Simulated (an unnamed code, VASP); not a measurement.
## Two plane-wave programs on GaP

```
Ga P
1.0
     0.02083    2.71935    2.69852
     2.71935    0.02083    2.69852
     2.74018    2.74018    0.00000
Ga P
1 1
Direct
  0.00109 0.00109 0.99891
  0.24891 0.24891 0.25109
```

Change from the starting cell: strained cell.

Alike in both runs: functional r2SCAN; k mesh 8 × 8 × 8; occupations gaussian, width 0.02 eV; no spin polarisation.

The unnamed code relaxed the structure, and its values are those at the end. VASP's run is a single point on that final structure, the one shown.

|  | VASP | unnamed code |
| --- | --- | --- |
| version | VASP 6.6.1 | unnamed code |
| potentials or method | VASP PAW PBE potentials, release 64 (Ga_d, P) | scalar-relativistic, plane waves, PAW |
| plane-wave cutoff (eV) | 550 | 500 |
| valence electrons in the cell | 18 | 18 |

```csv
,VASP,unnamed code,unnamed code less VASP
gap on the k mesh at the Fermi level (eV),1.73,1.72,-0.004
least direct gap on the mesh (eV),2.41,2.43,+0.024
pressure (GPa),1.3,1.4,+0.07
```

VASP's potentials were made for PBE, not for r2SCAN. The unnamed code's warnings: stress scf threshold loose.

Run times:

|  | unnamed code | VASP |
| --- | --- | --- |
| wall time | 7.8 s | not given |
| run on | 4 threads | 1 core |
| processor | Intel Xeon Platinum 8375C (Ice Lake) | Intel Xeon Platinum 8488C (Sapphire Rapids) |
| launch command | `dft run input.yaml --threads 4 --pin off --max-ram 10240MiB --backend cpu --events-out ev --progress --plain --runs-dir out` | `mpirun -np 1 vasp_std > vasp.out` |

Each time is that of a single run on a shared host, so it is rough. The unnamed code's time covers its whole relaxation, of 2 steps. The unnamed code was a development build. These times show the scale of the cost.
